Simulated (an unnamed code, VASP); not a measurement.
**Two plane-wave programs on VSnTe3**

```
CELL_PARAMETERS angstrom
4.56739 0.00000 0.00000
-2.28369 3.95547 0.00000
0.00000 0.00000 8.14126
ATOMIC_POSITIONS crystal
V 0.33333 0.66667 0.50000
Sn 0.66667 0.33333 0.00000
Te 0.00000 0.00000 0.76853
Te 0.00000 0.00000 0.23147
Te 0.66667 0.33333 0.50000
```

Change from the starting cell: species swapped into the GaNi3As type (P-6m2, No. 187).

Alike in both runs: functional PBE; k mesh 4 × 4 × 3; occupations gaussian, width 0.2 eV; collinear spin.

The unnamed code relaxed the structure, and its values are those at the end. VASP's run is a single point on that final structure, the one shown.

|  | VASP | unnamed code |
| --- | --- | --- |
| version | VASP 6.6.1 | unnamed code |
| potentials or method | VASP PAW PBE potentials, release 64 (V_sv, Sn_d, Te) | scalar-relativistic, plane waves, PAW |
| plane-wave cutoff (eV) | 520 | 420 |
| valence electrons in the cell | 45 | 75 |

|  | VASP | unnamed code | unnamed code less VASP |
| --- | --- | --- | --- |
| gap on the k mesh at the Fermi level (eV) | none | none | - |
| pressure (GPa) | 0.2 | 0.2 | +0.01 |
| rms of the force components (eV/Å) | 0.026 | 0.026 | +0.0005 |
| net moment per atom (μB) | 0.41 | 0.41 | 0.000 |
| size of the moment on the site where the two differ most (μB) | 2.17 | 2.09 | -0.087 |

Site moments also hang on the region over which each program counts them. A gap of «none» marks a metal or a gap that the smearing closes. VASP's potentials hold 45 valence electrons a cell and the unnamed code's 75, so a difference there can come from the potentials and not from the codes.

The k mesh is coarse, so the values compare programs but aren't converged. Spin-orbit coupling is off throughout.

Time and hardware:

- unnamed code: 62 s of wall time on 1 thread of an Intel Xeon 6975P-C (Granite Rapids), started by `dft run input.yaml --threads 1 --pin off --max-ram 2560MiB --backend cpu --events-out ev --progress --plain --runs-dir out`.

Each run was timed once on a host shared with other jobs, which can slow it. The unnamed code's time covers its whole relaxation, of 10 steps. The unnamed code was a development build. These times show the scale of the cost.
